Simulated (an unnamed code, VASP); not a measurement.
**MgSe in VASP and in the unnamed code**

```
Mg Se
1.0
     4.30426    0.00000    0.00000
    -2.15213    3.72760    0.00000
     0.00000    0.00000    6.95041
Mg Se
2 2
Direct
  0.66667 0.33333 0.49831
  0.33333 0.66667 0.99831
  0.66667 0.33333 0.87669
  0.33333 0.66667 0.37669
```

Change from the starting cell: volume scaled by 1.06.

Alike in both runs: task single point; functional PBE; k mesh 7 × 7 × 4; occupations fermi-dirac, width 0.01 eV; no spin polarisation.

|  | VASP | unnamed code |
| --- | --- | --- |
| version | VASP 6.6.1 | unnamed code |
| potentials or method | VASP PAW PBE potentials, release 64 (Mg, Se), cutoff 600 eV | all-electron LAPW, scalar-relativistic |

VASP gave:

```
gap on the k mesh at the Fermi level (eV) : 2.41
pressure (GPa)                            : -1.5
```

Q: Which values does the unnamed code return?

A: gap on the k mesh at the Fermi level (eV): 2.41; pressure (GPa): -1.4.

The unnamed code ran all-electron here, and VASP with PAW potentials.

Cost of the runs:

- unnamed code: 42 s of wall time on 1 thread of an Intel Xeon Platinum 8488C (Sapphire Rapids), started by `dft run input.yaml --threads 1 --pin off --max-ram 6144MiB --backend cpu --events-out ev --progress --plain --runs-dir out`.

Each run was timed once on a shared host, so it is rough. A time includes anything else that the run computed. The unnamed code was a development build. These times show the scale of the cost.
